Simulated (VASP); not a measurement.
A run of VASP 6.6.1 is set up as follows.

POSCAR

```
Ru
1.0
    2.7485537587      0.0000000000      0.0000000000
   -1.3742768793      2.3803173787      0.0000000000
    0.0000000000      0.0000000000      8.8646283618
Ru
4
Direct
    0.0000000000      0.0000000000      0.0000000000
    0.0000000000      0.0000000000      0.5000000000
    0.3333333333      0.6666666667      0.7500000000
    0.6666666667      0.3333333333      0.2500000000
```

File INCAR.step1:

```
SYSTEM = Ru
PREC = Accurate
ENCUT = 550
ISMEAR = 0
SIGMA = 0.1
LREAL = .FALSE.
LASPH = .TRUE.
NELM = 120
NBANDS = 36
GGA = PE
ALGO = Normal
EDIFF = 1E-5
LWAVE = .TRUE.
LCHARG = .FALSE.
GGA_COMPAT = .FALSE.
```

File INCAR.step2:

```
SYSTEM = Ru
PREC = Accurate
ENCUT = 550
EDIFF = 1E-6
ISMEAR = 0
SIGMA = 0.1
LREAL = .FALSE.
LASPH = .TRUE.
NELM = 120
ALGO = Normal
ISIF = 2
LWAVE = .FALSE.
LCHARG = .FALSE.
METAGGA = R2SCAN
LMIXTAU = .TRUE.
NBANDS = 36
ISTART = 1
GGA_COMPAT = .FALSE.
```

KPOINTS

```
regular mesh
0
G
  9 9 2
  0 0 0
```

Potentials or basis: VASP PAW PBE potentials, release 64 (Ru_pv).

The run is started by

```console
$ cat potpaw_PBE.64/Ru_pv/POTCAR > POTCAR
$ cp INCAR.step1 INCAR
$ mpirun -np 1 vasp_std > vasp.out
$ cp INCAR.step2 INCAR
$ mpirun -np 1 vasp_std > vasp.out
```

Task: What does it give for the band gap on the k mesh?

Result: Zero (bands 28 and 29 overlap by 2.37 eV).

Task: Predict the pressure.

Result: -18.6 GPa.

Stress tensor (GPa, compression positive):
```
-19.22   0.00   0.00
  0.00 -19.22   0.00
  0.00   0.00 -17.40
```

Caveat: the cell stands under tension; the PAW data sets were made with another functional, which shifts forces and pressure a little.

The r2SCAN single point behind this (4 atoms in its input) took 3.3 min (wall time) on one MPI rank of AMD EPYC 7R13 (Zen 3). The host was shared, so the time is rough.
